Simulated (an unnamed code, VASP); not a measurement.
## Ir12S: VASP beside the unnamed code

INCAR

```
SYSTEM = Ir12S
ALGO = Normal
DIPOL = 0.5 0.5 0.295
EDIFF = 1E-6
ENCUT = 520
GGA = PE
IDIPOL = 3
ISIF = 2
ISMEAR = 0
IVDW = 12
LASPH = .True.
LCHARG = .False.
LDIPOL = .True.
LREAL = .False.
LWAVE = .False.
NBANDS = 69
NELM = 100
PREC = Accurate
SIGMA = 0.1
```

KPOINTS

```
k-points
0
Gamma
  5 5 1
  0 0 0
```

File POSCAR:

```
Ir12S
1.0
    5.4309029918      0.0000000000      0.0000000000
    0.0000000000      5.4309029918      0.0000000000
    0.0000000000      0.0000000000     21.0013955423
Ir S
12 1
Direct
    0.2500000000      0.2500000000      0.1904635333
    0.2500000000      0.7500000000      0.1904635333
    0.7500000000      0.2500000000      0.1904635333
    0.7500000000      0.7500000000      0.1904635333
    0.0000000000      0.0000000000      0.2785823619
    0.0000000000      0.5000000000      0.2785823619
    0.5000000000      0.0000000000      0.2785823619
    0.5000000000      0.5000000000      0.2785823619
    0.2500000000      0.2500000000      0.3667087517
    0.2500000000      0.7500000000      0.3667087517
    0.7500000000      0.2500000000      0.3667087517
    0.7500000000      0.7500000000      0.3667087517
    0.3333333333      0.5000000000      0.4857484600
```

Input for the unnamed code:

```yaml
crystal:
  lattice:
    - [5.4309029918, 0.0, 0.0]
    - [0.0, 5.4309029918, 0.0]
    - [0.0, 0.0, 21.0013955423]
  atoms:
    - { symbol: Ir, position: [0.25, 0.25, 0.1904635333] }
    - { symbol: Ir, position: [0.25, 0.75, 0.1904635333] }
    - { symbol: Ir, position: [0.75, 0.25, 0.1904635333] }
    - { symbol: Ir, position: [0.75, 0.75, 0.1904635333] }
    - { symbol: Ir, position: [0.0, 0.0, 0.2785823619] }
    - { symbol: Ir, position: [0.0, 0.5, 0.2785823619] }
    - { symbol: Ir, position: [0.5, 0.0, 0.2785823619] }
    - { symbol: Ir, position: [0.5, 0.5, 0.2785823619] }
    - { symbol: Ir, position: [0.25, 0.25, 0.3667087517] }
    - { symbol: Ir, position: [0.25, 0.75, 0.3667087517] }
    - { symbol: Ir, position: [0.75, 0.25, 0.3667087517] }
    - { symbol: Ir, position: [0.75, 0.75, 0.3667087517] }
    - { symbol: S, position: [0.3333333333, 0.5, 0.48574846] }
basis:
  ecutwfc: 420
kpoints:
  mp_grid: { grid: [5, 5, 1] }
hamiltonian:
  xc: pbe
  pseudopotentials: { kind: paw, paw: { folder: soft_1 } }
  dispersion: d3bj
scf:
  occupations: { method: gaussian, width: 0.1 }
output:
  forces: true
  eigenvalues: true
  write_density: true
  write_potential: true
  elf: true
  volumetric_format: npy
efield:
  axis: 3
  dipole_correction: true
  ramp_width: 0.04
```

Alike in both runs: task single point; functional PBE; dispersion D3(BJ); k mesh 5 × 5 × 1; occupations gaussian, width 0.1 eV; no spin polarisation.

```csv
,VASP,unnamed code
version,VASP 6.6.1,unnamed code
potentials or method,"VASP PAW PBE potentials, release 64 (Ir, S)","scalar-relativistic, plane waves, PAW"
plane-wave cutoff (eV),520,420
valence electrons in the cell,114,210
```

The unnamed code gave:

```
gap on the k mesh at the Fermi level (eV) : none
rms of the force components (eV/Å)        : 0.738
```

Q: What did VASP give for the same quantities?

A: gap on the k mesh at the Fermi level (eV): none; rms of the force components (eV/Å): 0.746.

Atom by atom the forces differ by 0.025 eV/Å (rms over components). A gap of «none» marks a metal or a gap that the smearing closes. VASP's potentials hold 114 valence electrons a cell and the unnamed code's 210, so a difference there can come from the potentials and not from the codes. The unnamed code's warnings: xc potential rough in thin density.

Spin-orbit coupling is off throughout.

Cost of the runs:

- unnamed code: 105 s of wall time on 2 threads of an Arm Neoverse N1, started by `dft run input.yaml --threads 2 --pin off --max-ram 6144MiB --backend cpu --events-out ev --progress --plain --runs-dir out`.

Each run was timed once on a shared host, so it is rough. A time includes anything else that the run computed. The unnamed code was a development build.
